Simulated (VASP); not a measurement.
Input of a VASP 6.6.1 run:

File INCAR:

```
PREC = Accurate
ENCUT = 520
EDIFF = 1E-7
ISMEAR = -1
SIGMA = 0.05
LREAL = Auto
LASPH = T
NELM = 150
ALGO = Normal
ISIF = 2
LWAVE = F
LCHARG = F
ISPIN = 2
MAGMOM = 3.5 3.5 3.5 3.5 1.5 1.5 1.5 1.5 0 0 0 0 0 0 0 0 0 0 0 0 0 0 0 0 0 0 0
LORBIT = 11
LMAXMIX = 4
GGA = CA
NBANDS = 140
LUSENCCL = F
```

KPOINTS

```
regular mesh
0
Gamma
  2 2 2
```

Contents of POSCAR:

```
Mn4Cr4F19
1.0
   -8.7577200000      0.0000000000      0.0000000000
    0.0000000000     -6.4168200000      0.0000000000
   -3.2364100000      0.0000000000      6.7974830000
Mn Cr F
4 4 19
Direct
   -0.0194135227      0.4889961071      0.2561536380
    0.0066324548      0.4947154510      0.7034074230
    0.5127056344      0.9380658956      0.2524610948
    0.5209291960      0.0325862343      0.7429367606
    0.4902600204      0.4815001823     -0.0039426358
    0.4987842279      0.4863935719      0.5249295953
    0.0140006065     -0.0052518226     -0.0116219489
   -0.0066628783      0.0120932175      0.5103653808
   -0.0081707255     -0.0001402564      0.2352782640
    0.0047786546      0.9588550092      0.7487771577
    0.9523561794      0.2881022064      1.0806205768
    0.0319288949      0.3160599799      0.4609353197
    0.0108482653      0.6991469295     -0.0560207359
    0.9601040708      0.6932249931      0.4867978338
    0.7389091292      0.4961180148      0.8849746296
    0.2466315374      0.4999516895      0.6584054716
    0.2656835840      0.4646849997      0.1400371284
    0.7505592696      0.4732094714      0.4252897727
    0.5031176741      0.6114399344      0.2483419230
    0.5443848144      1.1601696791      1.0729265524
    0.4857084686      0.7516807391      0.6628335812
    0.4432363447      0.3327037380     -0.1824057522
    0.4958908239      0.1983381176      0.4630831736
    0.2664620369     -0.0004675213      0.9000096065
    0.7607726821      0.0001714245      0.6180817223
    0.7622289660      0.9403099978      0.1120414718
    0.2341533707      0.8972824545      0.3662237920
```

Potentials or basis: VASP PAW LDA potentials, release 64 (Mn_pv, Cr_pv, F).

Command:

```console
$ cat potpaw_LDA.64/Mn_pv/POTCAR potpaw_LDA.64/Cr_pv/POTCAR potpaw_LDA.64/F/POTCAR > POTCAR
$ mpirun -np 1 vasp_std > vasp.out
```

Problem. Estimate the site moments.

Solution. Mn +4.38, +4.50, +4.37, +4.40; Cr +3.30, +3.28, +2.88, +3.02; F +0.04, +0.06, +0.07, +0.05, +0.03, +0.09 (each value once) μB.

Problem. What does it give for the pressure?

Solution. -6.5 GPa.

Problem. What does it give for the net moment?

Solution. 33.00 μB per cell.

Forces in eV/Å, atoms in the order of the input:
```
Mn  -1.293 -0.566 -0.753
Mn   0.277 -1.347  0.876
Mn   0.353 -0.217  0.248
Mn   1.432 -0.042  0.583
Cr  -2.581  0.283  1.721
Cr   0.431 -0.047  0.508
Cr   0.483  0.594  0.599
Cr  -1.077  2.384 -3.128
F   -1.175  0.610  2.499
F    0.512 -1.053 -1.241
F   -0.069  0.097 -1.406
F   -0.091  1.088  0.900
F   -0.636  0.517  0.757
F   -0.656 -0.515  0.334
F    0.092  0.033 -0.723
F   -0.160  0.358 -0.763
F    1.463 -0.419  0.704
F    1.942  0.038  0.747
F   -0.134 -0.146  0.075
F    1.007 -0.514 -0.622
F   -0.243  0.576 -0.745
F   -0.101 -0.186 -2.000
F   -0.164  0.668  0.036
F    0.760 -0.216 -0.053
F    0.371 -0.672  0.404
F   -0.439 -0.080  0.076
F   -0.303 -1.227  0.367
```

Caveat: the k points lie up to 0.49 Å⁻¹ apart; the atoms stand as in a frame of molecular dynamics; the run started ferromagnetic, and an antiferromagnetic order may lie lower in energy.

The LDA single point behind this (27 atoms in its input) needed 4 min of wall time on one NVIDIA H100 GPU, with one MPI rank of Intel Xeon 8481C. The host was shared with other jobs, which can slow a run.
